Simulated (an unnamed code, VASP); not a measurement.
**SnO in VASP and in the unnamed code**

File INCAR:

```
  PREC = Accurate
  ENCUT = 520
  EDIFF = 1E-6
  ISMEAR = 0
  SIGMA = 0.05
  LREAL = F
  LASPH = T
  NELM = 120
  ALGO = Normal
  ISIF = 2
  LWAVE = F
  LCHARG = T
  LDIPOL = T
  IDIPOL = 3
  DIPOL = 0.5 0.5 0.395
  GGA = PE
  IVDW = 12
  LELF = T
  LVHAR = T
  LVACPOTAV = T
  NBANDS = 50
  GGA_COMPAT = F
  NELMDL = -8
```

The input KPOINTS:

```
regular mesh
0
Gamma
  7 7 1
```

POSCAR

```
SnO
1.0
    3.8201528543      0.0002954551      0.0000000000
   -0.0003145191      3.8201528528      0.0000000000
    0.0000000000      0.0000000000     22.2260743460
Sn O
4 4
Direct
    0.9999452911      0.9999452911      0.2024649036
    0.4999452911      0.4999452911      0.3087831466
    0.4999452911      0.4999452911      0.4820031197
    0.9999452911      0.9999452911      0.5883213627
    0.9999461074      0.4999461074      0.2556240251
    0.4999461074      0.9999461074      0.2556240251
    0.4999444748      0.9999444748      0.5351622412
    0.9999444748      0.4999444748      0.5351622412
```

Input for the unnamed code:

```yaml
crystal:
  lattice:
    - [3.8201528543, 0.0002954551, 0.0]
    - [-0.0003145191, 3.8201528528, 0.0]
    - [0.0, 0.0, 22.226074346]
  atoms:
    - { symbol: Sn, position: [0.9999452911, 0.9999452911, 0.2024649036] }
    - { symbol: O, position: [0.9999461074, 0.4999461074, 0.2556240251] }
    - { symbol: O, position: [0.4999461074, 0.9999461074, 0.2556240251] }
    - { symbol: Sn, position: [0.4999452911, 0.4999452911, 0.3087831466] }
    - { symbol: Sn, position: [0.4999452911, 0.4999452911, 0.4820031197] }
    - { symbol: O, position: [0.4999444748, 0.9999444748, 0.5351622412] }
    - { symbol: O, position: [0.9999444748, 0.4999444748, 0.5351622412] }
    - { symbol: Sn, position: [0.9999452911, 0.9999452911, 0.5883213627] }
basis:
  ecutwfc: 420
kpoints:
  mp_grid: { grid: [7, 7, 1] }
hamiltonian:
  xc: pbe
  pseudopotentials: { kind: paw, paw: { folder: soft_1 } }
  dispersion: d3bj
scf:
  occupations: { method: gaussian, width: 0.05 }
output:
  forces: true
  eigenvalues: true
efield:
  axis: 3
  dipole_correction: true
  ramp_width: 0.04
```

Alike in both runs: task single point; functional PBE; dispersion D3(BJ); k mesh 7 × 7 × 1; occupations gaussian, width 0.05 eV; no spin polarisation.

|  | VASP | unnamed code |
| --- | --- | --- |
| version | VASP 6.6.1 | unnamed code |
| potentials or method | VASP PAW PBE potentials, release 64 (Sn_d, O) | scalar-relativistic, plane waves, PAW |
| plane-wave cutoff (eV) | 520 | 420 |
| valence electrons in the cell | 80 | 80 |

The unnamed code gave:

```
gap on the k mesh at the Fermi level (eV) : 2.06
least direct gap on the mesh (eV)         : 2.28
rms of the force components (eV/Å)        : 0.086
```

What did VASP give for the same quantities?

gap on the k mesh at the Fermi level (eV): 2.05; least direct gap on the mesh (eV): 2.27; rms of the force components (eV/Å): 0.063.

The unnamed code's warnings: structure snapped to symmetry.

Time and hardware:

- unnamed code: 17 s of wall time on 2 threads of an Intel Xeon at 2.5 GHz (Skylake/Cascade Lake), started by `dft run input.yaml --threads 2 --pin off --max-ram 6144MiB --backend cpu --events-out ev --progress --plain --runs-dir out`.

Each time is that of a single run on a shared host, so it is rough. A run may also have computed things that aren't shown. The unnamed code was a development build.
